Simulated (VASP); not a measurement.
# CeReSe3 (Cmcm) in VASP: single point with PBE

Aim: the single point of CeReSe3 with PBE.

All numbers are computed with VASP 6.6.1; they aren't measurements. Logs are shortened: lines on timing, memory, paths and dates and some standing lists are left out, and cuts for length are marked.

## 1. The cell of the first run

Symmetry: Cmcm, No. 63, orthorhombic system. The conventional cell has a = 4.069 Å, b = 10.925 Å, c = 9.232 Å, α = 90.00°, β = 90.00°, γ = 90.00°. Re (site symmetry 2/m) has 6 Se at 2.50 to 2.55 Å and 2 Ce at 3.23 Å within 3.3 Å. Ce (site symmetry m2m) has 9 Se at 2.93 to 3.21 Å and 2 Re at 3.23 Å within 3.9 Å. Within 3.4 Å of Se (site symmetry m2m) lie 2 Re at 2.50 Å and 3 Ce at 3.04 to 3.21 Å and 4 Se at 3.38 Å. Se (site symmetry m) has 2 Re at 2.55 Å and 3 Ce at 2.93 to 3.15 Å and 5 Se at 3.09 to 3.38 Å within 3.4 Å.

## 2. Single point, PBE

Contents of INCAR:

```
  ALGO = Normal
  EDIFF = 1E-6
  ENCUT = 520
  GGA = PE
  ISIF = 2
  ISMEAR = -1
  LASPH = T
  LCHARG = T
  LELF = T
  LREAL = F
  LVHAR = T
  LWAVE = F
  NBANDS = 48
  NELM = 80
  PREC = Accurate
  SIGMA = 0.0513
```

Contents of KPOINTS:

```
k-points
0
Gamma
  5 5 2
```

Contents of POSCAR:

```
CeReSe3
1.0
    4.0692841988      0.0000000000      0.0000000000
    2.0346420994     -5.4622736526      0.0000000000
    0.0000000000      0.0000000000     -9.2320060423
Re Ce Se
2 2 6
Direct
    0.0000000000      0.0000000000      0.0000000000
    0.0000000000      0.0000000000      0.5000000000
    0.7933280204      0.4133439591      0.7500000000
    0.2066719796      0.5866560409      0.2500000000
    0.0868351456      0.8263297088      0.7500000000
    0.9131648544      0.1736702912      0.2500000000
    0.3622044586      0.2755910828      0.9632960657
    0.6377955414      0.7244089172      0.4632960657
    0.6377955414      0.7244089172      0.0367039343
    0.3622044586      0.2755910828      0.5367039343
```

Potentials or basis: VASP PAW PBE potentials, release 64 (Re, Ce, Se).

Started as:

```sh
cat potpaw_PBE.64/Re/POTCAR potpaw_PBE.64/Ce/POTCAR potpaw_PBE.64/Se/POTCAR > POTCAR
mpirun -np 1 vasp_std > vasp.out
```

OUTCAR:

```text
EDIFF = 1E-6
   ENCUT = 520
   GGA = PE
   ISIF = 2
   ISMEAR = -1
   LASPH = T
   LREAL = F
   NELM = 80
   PREC = Accurate

 ion  position               nearest neighbor table
   1  0.000  0.000  0.000-   5 2.50   6 2.50   7 2.55   9 2.55   9 2.55   7 2.55   4 3.23   3 3.23

   2  0.000  0.000  0.500-   5 2.50   6 2.50   8 2.55  10 2.55   8 2.55  10 2.55   4 3.23   3 3.23

   3  0.793  0.413  0.750-   7 2.93  10 2.93   7 2.93  10 2.93   1 3.23   2 3.23
   4  0.207  0.587  0.250-   8 2.93   9 2.93   8 2.93   9 2.93   1 3.23   2 3.23
   5  0.087  0.826  0.750-   1 2.50   2 2.50
   6  0.913  0.174  0.250-   1 2.50   2 2.50
   7  0.362  0.276  0.963-   1 2.55   1 2.55   3 2.93   3 2.93
   8  0.638  0.724  0.463-   2 2.55   2 2.55   4 2.93   4 2.93
   9  0.638  0.724  0.037-   1 2.55   1 2.55   4 2.93   4 2.93
  10  0.362  0.276  0.537-   2 2.55   2 2.55   3 2.93   3 2.93

  LATTYP: Found a base centered orthorhombic cell.
 ALAT       =     4.0692841988
 B/A-ratio  =     2.6846361108
 C/A-ratio  =     2.2687051558

  Lattice vectors:

 A1 = (   2.0346420994,   5.4622736526,   0.0000000000)
 A2 = (   2.0346420994,  -5.4622736526,   0.0000000000)
 A3 = (   0.0000000000,   0.0000000000,  -9.2320060423)

Analysis of symmetry for initial positions (statically):
=====================================================================
 Subroutine PRICEL returns:
 Original cell was already a primitive cell.

 Routine SETGRP: Setting up the symmetry group for a
 base centered orthorhombic supercell.

 Subroutine GETGRP returns: Found  8 space group operations
 (whereof  4 operations were pure point group operations)
 out of a pool of  8 trial point group operations.

The static configuration has the point symmetry C_2h.
 The point group associated with its full space group is D_2h.

Analysis of symmetry for dynamics (positions and initial velocities):
=====================================================================
 Subroutine PRICEL returns:
 Original cell was already a primitive cell.

 Routine SETGRP: Setting up the symmetry group for a
 base centered orthorhombic supercell.

 Subroutine GETGRP returns: Found  8 space group operations
 (whereof  4 operations were pure point group operations)
 out of a pool of  8 trial point group operations.

The dynamic configuration has the point symmetry C_2h.
 The point group associated with its full space group is D_2h.

 Subroutine INISYM returns: Found  8 space group operations
 (whereof  4 operations are pure point group operations),
 and found     1 'primitive' translations

----------------------------------------------------------------------------------------

                                     Primitive cell

  volume of cell :     205.2048

  direct lattice vectors                    reciprocal lattice vectors
     4.069284199  0.000000000  0.000000000     0.245743465  0.091536974  0.000000000
     2.034642099 -5.462273653  0.000000000     0.000000000 -0.183073948  0.000000000
     0.000000000  0.000000000 -9.232006042     0.000000000  0.000000000 -0.108318820

  length of vectors
     4.069284199  5.828910870  9.232006042     0.262238190  0.183073948  0.108318820

  position of ions in fractional coordinates (direct lattice)
     0.000000000  0.000000000  0.000000000
     0.000000000  0.000000000  0.500000000
     0.793328020  0.413343959  0.750000000
     0.206671980  0.586656041  0.250000000
     0.086835146  0.826329709  0.750000000
     0.913164854  0.173670291  0.250000000
     0.362204459  0.275591083  0.963296066
     0.637795541  0.724408917  0.463296066
     0.637795541  0.724408917  0.036703934
     0.362204459  0.275591083  0.536703934

  ion indices of the primitive-cell ions
   primitive index   ion index
                 1           1
                 2           2
                 3           3
                 4           4
                 5           5
                 6           6
                 7           7
                 8           8
                 9           9
                10          10

----------------------------------------------------------------------------------------

 KPOINTS: k-points

Automatic generation of k-mesh.
 Grid dimensions read from file:
 generate k-points for:    5    5    2

 Generating k-lattice:

  Cartesian coordinates                     Fractional coordinates (reciprocal lattice)
     0.049148693  0.018307395  0.000000000     0.200000000  0.000000000  0.000000000
     0.000000000 -0.036614790  0.000000000     0.000000000  0.200000000  0.000000000
     0.000000000  0.000000000 -0.054159410     0.000000000  0.000000000  0.500000000

  Length of vectors
     0.052447638  0.036614790  0.054159410

  Shift w.r.t. Gamma in fractional coordinates (k-lattice)
     0.000000000  0.000000000  0.000000000

 Subroutine IBZKPT returns following result:
 ===========================================

 Found     18 irreducible k-points:

 Following reciprocal coordinates:
            Coordinates               Weight
  0.000000  0.000000  0.000000      1.000000
  0.200000  0.000000  0.000000      4.000000
  0.400000  0.000000  0.000000      4.000000
  0.000000  0.200000  0.000000      2.000000
  0.400000  0.200000  0.000000      2.000000
 -0.400000  0.200000  0.000000      4.000000
[... 10 lines left out ...]
  0.000000  0.400000  0.500000      2.000000
 -0.200000  0.400000  0.500000      2.000000
   k-points           NKPTS =     18   k-points in BZ     NKDIM =     18   number of bands    NBANDS=     48
   number of dos      NEDOS =    301   number of ions     NIONS =     10
   total plane-waves  NPLWV = 100800
   dimension x,y,z NGX =    30 NGY =   48 NGZ =   70
   dimension x,y,z NGXF=    60 NGYF=   96 NGZF=  140
   ions per type =               2   2   6
   NGX,Y,Z   is equivalent  to a cutoff of  12.26, 13.69, 12.61 a.u.
   NGXF,Y,Z  is equivalent  to a cutoff of  24.51, 27.38, 25.21 a.u.
 SYSTEM =  unknown system
   PREC   = accura    normal or accurate (medium, high low for compatibility)
   ISTART =      0    job   : 0-new  1-cont  2-samecut
   ICHARG =      2    charge: 1-file 2-atom 10-const
   ISPIN  =      1    spin polarized calculation?
   LNONCOLLINEAR =      F non collinear calculations
   LSORBIT =      F    spin-orbit coupling
   LASPH  =      T    aspherical Exc in radial PAW
   ENCUT  =  520.0 eV  38.22 Ry    6.18 a.u.   7.57 10.84 17.17*2*pi/ulx,y,z
   NELM   =     80;   NELMIN=  2; NELMDL= -5     # of ELM steps
   EDIFF  = 0.1E-05   stopping-criterion for ELM
   LREAL  =      F    real-space projection
   EDIFFG = 0.1E-04   stopping-criterion for IOM
   NSW    =      0    number of steps for IOM
   IBRION =     -1    ionic relax: 0-MD 1-quasi-New 2-CG
   NFREE  =      0    steps in history (QN), initial steepest desc. (CG)
   ISIF   =      2    stress and relaxation
   ISYM   =      2    0-nonsym 1-usesym 2-fastsym
   POTIM  = 0.5000    time-step for ionic-motion
   TEBEG  =    0.0;   TEEND  =   0.0 temperature during run
   PSTRESS=    0.0 pullay stress
   NELECT =      74.0000    total number of electrons
   NUPDOWN=      -1.0000    fix difference up-down
   EMIN   =  10.00;   EMAX   =-10.00  energy-range for DOS
   EFERMI =   0.00;   METHOD = LEGACY
   ISMEAR =    -1;   SIGMA  =   0.05  broadening in eV -4-tet -1-fermi 0-gaus
   EFERMI_NEDOS =   21; number of points for ismear=-14 and -15
   IALGO  =     38    algorithm
   IMIX   =      4    mixing-type and parameters
     AMIX     =   0.40;   BMIX     =  1.00
     AMIX_MAG =   1.60;   BMIX_MAG =  1.00
  volume/ion in A,a.u.               =      20.52       138.48
  Fermi-wavevector in a.u.,A,eV,Ry     =   1.165260  2.202022 18.474415  1.357831
  Thomas-Fermi vector in A             =   2.301788
   LORBIT       =      0    0 simple, 1 ext, 2 COOP (PROOUT), +10 PAW based schemes
   GGA     = PE    functional components
   LHFCALC =     F    Hartree Fock is set to
   AEXX    =    0.0000 exact exchange contribution
   IVDW    =     0    specifies the selected vdW correction
   LEPSILON=     F    determine dielectric tensor
   LRPA    =     F    only Hartree local field effects (RPA)
 non-spin polarized calculation
  energy-cutoff  :      520.00
  volume of cell :      205.20
 maximum number of plane-waves:      5548
 NGX is ok and might be reduce to    30
   NGX = 15   NGY = 21   NGZ = 35

 number of electron      73.9999997 magnetization

 Free energy of the ion-electron system (eV)
  ---------------------------------------------------
  ext. energy  EPLUGINS =         0.00000000
  ---------------------------------------------------
  free energy    TOTEN  =       -65.69710259 eV

  energy without entropy =      -65.59746951  energy(sigma->0) =      -65.64728605

 E-fermi :   6.9861     XC(G=0): -11.0300

 val. band max:        6.9838856794   @ k =   0.4000   0.0000   0.0000
 cond. band min:       6.9903067475   @ k =   0.4000   0.2000   0.5000
 fundamental gap:      0.0064210680
 Fermi energy:         6.9860910869

 k-point     1 :       0.0000    0.0000    0.0000
  band No.  band energies     occupation
      1     -27.7193      2.00000
      2     -27.7144      2.00000
      3     -11.1054      2.00000
      4     -10.7204      2.00000
      5     -10.6769      2.00000
      6     -10.6443      2.00000
[... 40 lines left out ...]
     47       7.4503      0.00024
     48       7.5867      0.00002

 k-point     2 :       0.2000    0.0000    0.0000
  band No.  band energies     occupation
      1     -27.7105      2.00000
      2     -27.7065      2.00000
      3     -10.9928      2.00000
      4     -10.7046      2.00000
      5     -10.6836      2.00000
      6     -10.6782      2.00000
[... 808 lines left out ...]
 k-point    18 :      -0.2000    0.4000    0.5000
  band No.  band energies     occupation
      1     -27.7081      2.00000
      2     -27.7081      2.00000
      3     -10.8559      2.00000
      4     -10.8559      2.00000
      5     -10.7303      2.00000
      6     -10.7303      2.00000
[... 40 lines left out ...]
     47       7.4724      0.00015
     48       7.4724      0.00015

------------------------ aborting loop because EDIFF is reached ----------------------------------------

  FORCE on cell =-STRESS in cart. coord.  units (eV):
  Direction    XX          YY          ZZ          XY          YZ          ZX
  --------------------------------------------------------------------------------------
  -------------------------------------------------------------------------------------
  Total        6.7042681      6.6792064      6.7163665      0.0000000     -0.0000000      0.0000000
  in kB       52.3449030     52.1492288     52.4393635      0.0000000     -0.0000000      0.0000000
  external PRESSURE =      52.3111651 kB  Pullay stress =       0.0000000 kB

 VOLUME and BASIS-vectors are now :
 -----------------------------------------------------------------------------
  energy-cutoff  :      520.00
  volume of cell :      205.20
      direct lattice vectors                 reciprocal lattice vectors
     4.069284199  0.000000000  0.000000000     0.245743465  0.091536974  0.000000000
     2.034642099 -5.462273653  0.000000000     0.000000000 -0.183073948  0.000000000
     0.000000000  0.000000000 -9.232006042     0.000000000  0.000000000 -0.108318820

 POSITION                                       TOTAL-FORCE (eV/Angst)
 -----------------------------------------------------------------------------------
      0.00000      0.00000      0.00000         0.000000     -0.000000      0.000000
      0.00000      0.00000     -4.61600         0.000000     -0.000000      0.000000
      4.06928     -2.25780     -6.92400         0.000000     -0.004988      0.000000
      2.03464     -3.20448     -2.30800         0.000000      0.004988      0.000000
      2.03464     -4.51364     -6.92400         0.000000      0.033025     -0.000000
      4.06928     -0.94863     -2.30800         0.000000     -0.033025      0.000000
      2.03464     -1.50535     -8.89316         0.000000     -0.034783      0.008125
      4.06928     -3.95692     -4.27715        -0.000000      0.034783      0.008125
      4.06928     -3.95692     -0.33885        -0.000000      0.034783     -0.008125
      2.03464     -1.50535     -4.95485         0.000000     -0.034783     -0.008125
 -----------------------------------------------------------------------------------
    total drift:                                0.000000     -0.000000      0.000000

  FREE ENERGIE OF THE ION-ELECTRON SYSTEM (eV)
  ---------------------------------------------------
  free  energy   TOTEN  =       -65.6971025857 eV

  energy  without entropy=      -65.5974695052  energy(sigma->0) =      -65.64728605
```

It took 5.6 min on 1 thread of Intel Xeon 6975P-C (Granite Rapids), shared host; peak memory 0.42 GiB.

What came out:

```
Free energy            : -65.6971 eV
Pressure               : 5.2 GPa
Largest force          : 0.036 eV/Å
Band gap on the k mesh : zero (bands 37 and 38 overlap by 0.28 eV)
```

Forces in eV/Å, atoms in the order of the input:
```
Re   0.000  0.000  0.000
Re   0.000  0.000  0.000
Ce   0.000 -0.005  0.000
Ce   0.000  0.005  0.000
Se   0.000  0.033  0.000
Se   0.000 -0.033  0.000
Se   0.000 -0.035  0.008
Se   0.000  0.035  0.008
Se   0.000  0.035 -0.008
Se   0.000 -0.035 -0.008
```

Levels at points of the mesh, in eV from the Fermi level:
```csv
k point,band 34,band 35,band 36,band 37,band 38,band 39,band 40,band 41
"(0.00, 0.00, 0.00)",-0.67,-0.26,-0.15,-0.12,0.06,0.31,0.32,0.36
"(0.00, 0.00, 0.50)",-0.72,-0.12,-0.12,0.14,0.14,0.30,0.30,0.32
```

Caveat: the cell stands under pressure; spin-orbit coupling is left out, which moves the levels of the heavy elements; the run has no spin polarisation; semilocal functionals describe open f shells poorly, which spoils levels, moments and volumes. Spin polarisation is off, so any magnetic state and its effect on volume and gap are missing.
